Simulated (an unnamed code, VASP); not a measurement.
# One calculation of Si4C3, two programs

```
Si C
1.0
     8.28830    0.00000    0.00000
    -4.14415    7.17788    0.00000
     0.00000    0.00000    3.00476
Si C
8 6
Cartesian
  4.1441 2.3926 2.2536
  1.2452 2.7291 2.2536
  1.1581 6.8917 2.2536
  -2.4033 4.7350 2.2536
  0.0000 4.7853 0.7512
  6.5474 2.4429 0.7512
  2.9861 0.2862 0.7512
  2.8990 4.4488 0.7512
  2.5407 1.3516 2.2536
  4.0443 4.3018 2.2536
  5.8474 1.5245 2.2536
  0.0999 2.8761 0.7512
  -1.7033 5.6533 0.7512
  1.6034 5.8263 0.7512
```

Alike in both runs: functional PBE; k mesh 3 × 3 × 5; occupations gaussian, width 0.2 eV; no spin polarisation.

The unnamed code relaxed the structure, and its values are those at the end. VASP's run is a single point on that final structure, the one shown.

|  | VASP | unnamed code |
| --- | --- | --- |
| version | VASP 6.6.1 | unnamed code |
| potentials or method | VASP PAW PBE potentials, release 64 (Si, C) | scalar-relativistic, plane waves, PAW |
| plane-wave cutoff (eV) | 520 | 420 |
| valence electrons in the cell | 56 | 56 |

```tsv
	VASP	unnamed code	unnamed code less VASP
gap on the k mesh at the Fermi level (eV)	none	none	-
pressure (GPa)	-0.6	-0.6	+0.04
rms of the force components (eV/Å)	0.009	0.010	+0.0006
```

A gap of «none» marks a metal or a gap that the smearing closes. The functional is the same, so the differences come from potentials, cutoffs and numerics.

The k mesh is coarse, so the values compare programs but aren't converged.

How long it took:

|  | unnamed code | VASP |
| --- | --- | --- |
| wall time | 69 s | not given |
| run on | 1 thread | 1 core |
| processor | Intel Xeon Platinum 8259CL (Skylake/Cascade Lake) | Intel Xeon Platinum 8259CL (Skylake/Cascade Lake) |
| launch command | `dft run input.yaml --threads 1 --pin off --max-ram 2560MiB --backend cpu --events-out ev --progress --plain --runs-dir out` | `mpirun -np 1 vasp_std > vasp.out` |

Each time is that of a single run on a shared host, so it is rough. The unnamed code's time covers its whole relaxation, of 8 steps. The unnamed code was a development build.
